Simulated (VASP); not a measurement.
# CdTe (F-43m) in VASP: notebook, part 2 of 2

VASP 6.6.1. The steps go on from the part before.

## (3) Relaxation of cell and atoms, PBE

This run uses another cell than the first one, of 35.36 Å³/atom, 0.975 times its volume.

INCAR reads:

```
PREC = Accurate
ENCUT = 600
EDIFF = 1E-6
ISMEAR = 0
SIGMA = 0.02
LREAL = F
LASPH = T
NELM = 80
ALGO = Normal
ISIF = 3
LWAVE = F
LCHARG = F
GGA = PE
IBRION = 2
NSW = 100
EDIFFG = -0.005
```

KPOINTS reads:

```
regular mesh
0
Gamma
  6 6 6
```

POSCAR reads:

```
CdTe
1.0
    0.0000000000      3.2821135562      3.2821135562
    3.2821135562      0.0000000000      3.2821135562
    3.2821135562      3.2821135562      0.0000000000
Cd Te
1 1
Direct
    0.0000000000      0.0000000000      0.0000000000
    0.2500000000      0.2500000000      0.2500000000
```

Potentials or basis: VASP PAW PBE potentials, release 64 (Cd, Te).

Launch:

```console
> cat potpaw_PBE.64/Cd/POTCAR potpaw_PBE.64/Te/POTCAR > POTCAR
> mpirun -np 1 vasp_std > vasp.out
```

OUTCAR:

```text
PREC = Accurate
   ENCUT = 600
   EDIFF = 1E-6
   ISMEAR = 0
   LREAL = F
   LASPH = T
   NELM = 80
   ISIF = 3
   GGA = PE
   IBRION = 2
   NSW = 100
   EDIFFG = -0.005

 ion  position               nearest neighbor table
   1  0.000  0.000  0.000-   2 2.84   2 2.84   2 2.84   2 2.84
   2  0.250  0.250  0.250-   1 2.84   1 2.84   1 2.84   1 2.84

  LATTYP: Found a face centered cubic cell.
 ALAT       =     6.5642271124

  Lattice vectors:

 A1 = (   0.0000000000,   3.2821135562,   3.2821135562)
 A2 = (   3.2821135562,   0.0000000000,   3.2821135562)
 A3 = (   3.2821135562,   3.2821135562,   0.0000000000)

Analysis of symmetry for initial positions (statically):
=====================================================================
 Subroutine PRICEL returns:
 Original cell was already a primitive cell.

 Routine SETGRP: Setting up the symmetry group for a
 face centered cubic supercell.

 Subroutine GETGRP returns: Found 24 space group operations
 (whereof 24 operations were pure point group operations)
 out of a pool of 48 trial point group operations.

The static configuration has the point symmetry T_d .

Analysis of symmetry for dynamics (positions and initial velocities):
=====================================================================
 Subroutine PRICEL returns:
 Original cell was already a primitive cell.

 Routine SETGRP: Setting up the symmetry group for a
 face centered cubic supercell.

 Subroutine GETGRP returns: Found 24 space group operations
 (whereof 24 operations were pure point group operations)
 out of a pool of 48 trial point group operations.

The dynamic configuration has the point symmetry T_d .

 Subroutine INISYM returns: Found 24 space group operations
 (whereof 24 operations are pure point group operations),
 and found     1 'primitive' translations

----------------------------------------------------------------------------------------

                                     Primitive cell

  volume of cell :      70.7116

  direct lattice vectors                    reciprocal lattice vectors
     0.000000000  3.282113556  3.282113556    -0.152340859  0.152340859  0.152340859
     3.282113556  0.000000000  3.282113556     0.152340859 -0.152340859  0.152340859
     3.282113556  3.282113556  0.000000000     0.152340859  0.152340859 -0.152340859

  length of vectors
     4.641609504  4.641609504  4.641609504     0.263862109  0.263862109  0.263862109

  position of ions in fractional coordinates (direct lattice)
     0.000000000  0.000000000  0.000000000
     0.250000000  0.250000000  0.250000000

  ion indices of the primitive-cell ions
   primitive index   ion index
                 1           1
                 2           2

----------------------------------------------------------------------------------------

 KPOINTS: regular mesh

Automatic generation of k-mesh.
 Grid dimensions read from file:
 generate k-points for:    6    6    6

 Generating k-lattice:

  Cartesian coordinates                     Fractional coordinates (reciprocal lattice)
    -0.025390143  0.025390143  0.025390143     0.166666667  0.000000000  0.000000000
     0.025390143 -0.025390143  0.025390143     0.000000000  0.166666667  0.000000000
     0.025390143  0.025390143 -0.025390143     0.000000000  0.000000000  0.166666667

  Length of vectors
     0.043977018  0.043977018  0.043977018

  Shift w.r.t. Gamma in fractional coordinates (k-lattice)
     0.000000000  0.000000000  0.000000000

 Subroutine IBZKPT returns following result:
 ===========================================

 Found     16 irreducible k-points:

 Following reciprocal coordinates:
            Coordinates               Weight
  0.000000  0.000000  0.000000      1.000000
  0.166667  0.000000  0.000000      8.000000
  0.333333  0.000000  0.000000      8.000000
  0.500000  0.000000  0.000000      4.000000
  0.166667  0.166667  0.000000      6.000000
  0.333333  0.166667  0.000000     24.000000
[... 8 lines left out ...]
 -0.333333  0.333333  0.166667     24.000000
 -0.333333  0.500000  0.166667     12.000000
   k-points           NKPTS =     16   k-points in BZ     NKDIM =     16   number of bands    NBANDS=     13
   number of dos      NEDOS =    301   number of ions     NIONS =      2
   total plane-waves  NPLWV =  64000
   dimension x,y,z NGX =    40 NGY =   40 NGZ =   40
   dimension x,y,z NGXF=    80 NGYF=   80 NGZF=   80
   ions per type =               1   1
   NGX,Y,Z   is equivalent  to a cutoff of  14.33, 14.33, 14.33 a.u.
   NGXF,Y,Z  is equivalent  to a cutoff of  28.65, 28.65, 28.65 a.u.
 SYSTEM =  unknown system
   PREC   = accura    normal or accurate (medium, high low for compatibility)
   ISTART =      0    job   : 0-new  1-cont  2-samecut
   ICHARG =      2    charge: 1-file 2-atom 10-const
   ISPIN  =      1    spin polarized calculation?
   LNONCOLLINEAR =      F non collinear calculations
   LSORBIT =      F    spin-orbit coupling
   LASPH  =      T    aspherical Exc in radial PAW
   ENCUT  =  600.0 eV  44.10 Ry    6.64 a.u.   9.27  9.27  9.27*2*pi/ulx,y,z
   NELM   =     80;   NELMIN=  2; NELMDL= -5     # of ELM steps
   EDIFF  = 0.1E-05   stopping-criterion for ELM
   LREAL  =      F    real-space projection
   EDIFFG = -.5E-02   stopping-criterion for IOM
   NSW    =    100    number of steps for IOM
   IBRION =      2    ionic relax: 0-MD 1-quasi-New 2-CG
   NFREE  =      1    steps in history (QN), initial steepest desc. (CG)
   ISIF   =      3    stress and relaxation
   ISYM   =      2    0-nonsym 1-usesym 2-fastsym
   POTIM  = 0.5000    time-step for ionic-motion
   TEBEG  =    0.0;   TEEND  =   0.0 temperature during run
   PSTRESS=    0.0 pullay stress
   NELECT =      18.0000    total number of electrons
   NUPDOWN=      -1.0000    fix difference up-down
   EMIN   =  10.00;   EMAX   =-10.00  energy-range for DOS
   EFERMI =   0.00;   METHOD = LEGACY
   ISMEAR =     0;   SIGMA  =   0.02  broadening in eV -4-tet -1-fermi 0-gaus
   EFERMI_NEDOS =   21; number of points for ismear=-14 and -15
   IALGO  =     38    algorithm
   IMIX   =      4    mixing-type and parameters
     AMIX     =   0.40;   BMIX     =  1.00
     AMIX_MAG =   1.60;   BMIX_MAG =  1.00
  volume/ion in A,a.u.               =      35.36       238.59
  Fermi-wavevector in a.u.,A,eV,Ry     =   1.037533  1.960654 14.646338  1.076475
  Thomas-Fermi vector in A             =   2.171976
   LORBIT       =      0    0 simple, 1 ext, 2 COOP (PROOUT), +10 PAW based schemes
   GGA     = PE    functional components
   LHFCALC =     F    Hartree Fock is set to
   AEXX    =    0.0000 exact exchange contribution
   IVDW    =     0    specifies the selected vdW correction
   LEPSILON=     F    determine dielectric tensor
   LRPA    =     F    only Hartree local field effects (RPA)
 conjugate gradient relaxation of ions
 non-spin polarized calculation
 Gauss-broadening in eV      SIGMA  =   0.02
  energy-cutoff  :      600.00
  volume of cell :       70.71
 maximum number of plane-waves:      2397
 NGX is ok and might be reduce to    40
   NGX = 19   NGY = 19   NGZ = 19

--------------------------------------- Ionic step        1  -------------------------------------------

 number of electron      17.9999999 magnetization

 Free energy of the ion-electron system (eV)
  ---------------------------------------------------
  ext. energy  EPLUGINS =         0.00000000
  ---------------------------------------------------
  free energy    TOTEN  =        -4.80047080 eV

  energy without entropy =       -4.80047080  energy(sigma->0) =       -4.80047080

------------------------ aborting loop because EDIFF is reached ----------------------------------------

  FORCE on cell =-STRESS in cart. coord.  units (eV):
  Direction    XX          YY          ZZ          XY          YZ          ZX
  --------------------------------------------------------------------------------------
  -------------------------------------------------------------------------------------
  Total        0.4467148      0.4467148      0.4467148     -0.0000000     -0.0000000     -0.0000000
  in kB       10.1216220     10.1216220     10.1216220     -0.0000000     -0.0000000     -0.0000000
  external PRESSURE =      10.1216220 kB  Pullay stress =       0.0000000 kB
[... 57 lines left out ...]
  energy  without entropy=       -4.8061791916  energy(sigma->0) =       -4.80617919

--------------------------------------- Ionic step        3  -------------------------------------------

 number of electron      18.0000001 magnetization

 Free energy of the ion-electron system (eV)
  ---------------------------------------------------
  ext. energy  EPLUGINS =         0.00000000
  ---------------------------------------------------
  free energy    TOTEN  =        -4.80639270 eV

  energy without entropy =       -4.80639270  energy(sigma->0) =       -4.80639270

 E-fermi :   1.8674     XC(G=0):  -8.2969

 val. band max:        1.7816024687   @ k =   0.0000   0.0000   0.0000
 cond. band min:       2.3556983663   @ k =   0.0000   0.0000   0.0000
 fundamental gap:      0.5740958976
 Fermi energy:         1.8673970318

 k-point     1 :       0.0000    0.0000    0.0000
  band No.  band energies     occupation
      1      -9.0398      2.00000
      2      -6.3068      2.00000
      3      -6.3068      2.00000
      4      -6.3068      2.00000
      5      -6.0919      2.00000
      6      -6.0919      2.00000
      7       1.7816      2.00000
      8       1.7816      2.00000
      9       1.7816      2.00000
     10       2.3557      0.00000
     11       6.4191      0.00000
     12       6.4191      0.00000
     13       6.4191      0.00000
[... 267 lines left out ...]
  FREE ENERGIE OF THE ION-ELECTRON SYSTEM (eV)
  ---------------------------------------------------
  free  energy   TOTEN  =        -4.8063927032 eV

  energy  without entropy=       -4.8063927032  energy(sigma->0) =       -4.80639270

 reached required accuracy - stopping structural energy minimisation
```

OSZICAR:

```text
N       E                     dE             d eps       ncg     rms          rms(c)
DAV:   1     0.109783515060E+03    0.10978E+03   -0.89413E+03   416   0.133E+03
DAV:   2    -0.356845957238E+00   -0.11014E+03   -0.10616E+03   441   0.287E+02
DAV:   3    -0.498620303990E+01   -0.46294E+01   -0.46137E+01   526   0.616E+01
[... 25 lines left out ...]
DAV:   3    -0.480644418195E+01    0.43603E-03   -0.11051E-03   431   0.354E-01    0.136E-01
DAV:   4    -0.480639256264E+01    0.51619E-04   -0.11093E-04   451   0.865E-02    0.257E-02
DAV:   5    -0.480639154489E+01    0.10177E-05   -0.12773E-05   426   0.462E-02    0.177E-02
DAV:   6    -0.480639293381E+01   -0.13889E-05   -0.33929E-06   426   0.195E-02    0.484E-03
DAV:   7    -0.480639270318E+01    0.23063E-06   -0.31698E-07   208   0.711E-03
   3 F= -.48063927E+01 E0= -.48063927E+01  d E =-.592190E-02
```

CONTCAR:

```text
CdTe
   1.00000000000000
    -0.0000000000000000    3.3116324462998068    3.3116324462998068
     3.3116324462998068    0.0000000000000000    3.3116324462998068
     3.3116324462998068    3.3116324462998068   -0.0000000000000000
  Cd              Te
     1     1
Direct
     0.0000000000000000    0.0000000000000000    0.0000000000000000
     0.2500000000000000    0.2500000000000000    0.2500000000000000

  0.00000000E+00  0.00000000E+00  0.00000000E+00
  0.00000000E+00  0.00000000E+00  0.00000000E+00
```

It took 34 s on 1 thread of Intel Xeon Platinum 8559C (Emerald Rapids), shared host; peak memory 0.24 GiB.

What came out:

* Free energy: -4.8064 eV
* Relaxed volume: 36.32 Å³/atom
* Relaxed cell: a = 4.683 Å, b = 4.683 Å, c = 4.683 Å, α = 60.00°, β = 60.00°, γ = 60.00°
* Space group after relaxing (to 0.05 Å): F-43m (No. 216)
* Energy gained by relaxing: 3.0 meV/atom
* Ionic steps: 3
* Pressure after relaxing: 0.0 GPa
* Band gap on the k mesh: 0.57 eV, direct

Step by step:
```
step  energy change (eV)  largest force (eV/Å)  pressure (GPa)  volume (Å³)
   1              0.0000                0.0000            1.01        70.71
   2             -0.0057                0.0000           -0.18        73.02
   3             -0.0059                0.0000            0.00        72.64
```

Final structure:
```
CELL_PARAMETERS angstrom
0.00000 3.31163 3.31163
3.31163 0.00000 3.31163
3.31163 3.31163 0.00000
ATOMIC_POSITIONS crystal
Cd 0.00000 0.00000 0.00000
Te 0.25000 0.25000 0.25000
```

Caveat: spin-orbit coupling is left out, which moves the levels of the heavy elements.
